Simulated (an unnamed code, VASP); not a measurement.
## SrTe7 in VASP and in the unnamed code

Contents of INCAR:

```
ALGO = Normal
EDIFF = 1E-7
ENCUT = 520
GGA = PE
ISIF = 2
ISMEAR = 0
LASPH = True
LCHARG = False
LREAL = False
LWAVE = False
NBANDS = 36
NELM = 100
PREC = Accurate
SIGMA = 0.1
```

Contents of KPOINTS:

```
k-points
0
Gamma
  4 4 4
```

POSCAR

```
SrTe7
1.0
   -4.1157198800      4.1157198800      4.1157198800
    4.1157198800     -4.1157198800      4.1157198800
    4.1157198800      4.1157198800     -4.1157198800
Sr Te
1 7
Direct
    0.0000000000      0.0000000000      0.0000000000
    0.0000000000      0.5000000000      0.5000000000
    0.5000000000      0.5000000000      0.0000000000
    0.5000000000      0.0000000000      0.5000000000
    0.0000000000      0.0000000000      0.5000000000
    0.0000000000      0.5000000000      0.0000000000
    0.5000000000      0.0000000000      0.0000000000
    0.5000000000      0.5000000000      0.5000000000
```

Input for the unnamed code:

```yaml
crystal:
  lattice:
    - [-4.11571988, 4.11571988, 4.11571988]
    - [4.11571988, -4.11571988, 4.11571988]
    - [4.11571988, 4.11571988, -4.11571988]
  atoms:
    - { symbol: Sr, position: [0.0, 0.0, 0.0] }
    - { symbol: Te, position: [0.0, 0.5, 0.5] }
    - { symbol: Te, position: [0.5, 0.5, 0.0] }
    - { symbol: Te, position: [0.5, 0.0, 0.5] }
    - { symbol: Te, position: [0.0, 0.0, 0.5] }
    - { symbol: Te, position: [0.0, 0.5, 0.0] }
    - { symbol: Te, position: [0.5, 0.0, 0.0] }
    - { symbol: Te, position: [0.5, 0.5, 0.5] }
basis:
  ecutwfc: 420
kpoints:
  mp_grid: { grid: [4, 4, 4] }
hamiltonian:
  xc: pbe
scf:
  occupations: { method: gaussian, width: 0.1 }
  lower_state_search: "off"
output:
  forces: true
  stress: true
  eigenvalues: true
```

Change from the starting cell: species swapped into the Fe7Co type (Im-3m, No. 229).

Alike in both runs: task single point; functional PBE; k mesh 4 × 4 × 4; occupations gaussian, width 0.1 eV; no spin polarisation.

|  | VASP | unnamed code |
| --- | --- | --- |
| version | VASP 6.6.1 | unnamed code |
| potentials or method | VASP PAW PBE potentials, release 64 (Sr_sv, Te) | scalar-relativistic, plane waves, PAW |
| plane-wave cutoff (eV) | 520 | 420 |
| valence electrons in the cell | 52 | 122 |

```csv
,VASP,unnamed code,unnamed code less VASP
gap on the k mesh at the Fermi level (eV),none,none,-
pressure (GPa),-5.4,-5.4,+0.01
```

A gap of «none» marks a metal or a gap that the smearing closes. VASP's potentials hold 52 valence electrons a cell and the unnamed code's 122, so a difference there can come from the potentials and not from the codes.

Neither program's run includes spin-orbit coupling.

How long it took:

|  | VASP | unnamed code |
| --- | --- | --- |
| wall time | not given | 9 s |
| run on | 1 core | 1 thread |
| processor | Intel Xeon 6975P-C (Granite Rapids) | Arm Neoverse V2 |
| launch command | `mpirun -np 1 vasp_std > vasp.out` | `dft run input.yaml --threads 1 --pin off --max-ram 2048MiB --backend cpu --events-out ev --progress --plain --runs-dir out` |

Each run was timed once on a host shared with other jobs, which can slow it. A run may also have computed things that aren't shown. The unnamed code was a development build. These times show the scale of the cost.
